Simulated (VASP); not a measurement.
SiC, 2 atoms in the cell. The cell holds a slab with vacuum, 2 atoms: a = 3.159 Å, b = 3.159 Å, c = 18.200 Å, α = 90.00°, β = 90.00°, γ = 120.00°. 

| Quantity | Value |
| --- | --- |
| Program | VASP 6.6.1 |
| Task | single point |
| Functional | PBE |
| Dispersion | D4 |
| Potentials or basis | VASP PAW PBE potentials, release 64 (Si, C) |
| Cutoff | 520 eV |
| k mesh | 12 × 12 × 1 |
| Occupations | gaussian, width 0.04 eV |
| Spin | no spin polarisation |
| Dipole correction | yes |
| Further INCAR settings | ALGO = Normal; EDIFF = 1e-06; NBANDS = 11; NELMDL = -8 |

Potentials or basis: VASP PAW PBE potentials, release 64 (Si, C).

Command:

```bash
$ cat potpaw_PBE.64/Si/POTCAR potpaw_PBE.64/C/POTCAR > POTCAR
$ mpirun -np 1 vasp_std > vasp.out
```

Hardware: 1 thread of Intel(R) Xeon(R) 6975P-C (Granite Rapids), with other jobs on the host.

**Question.** Estimate the wall time of this run.

**Answer.** Wall time 20 s on 1 thread of Intel(R) Xeon(R) 6975P-C (Granite Rapids), on a shared host, peak memory 0.27 GiB. Counts: scf iterations 24, k points 19.
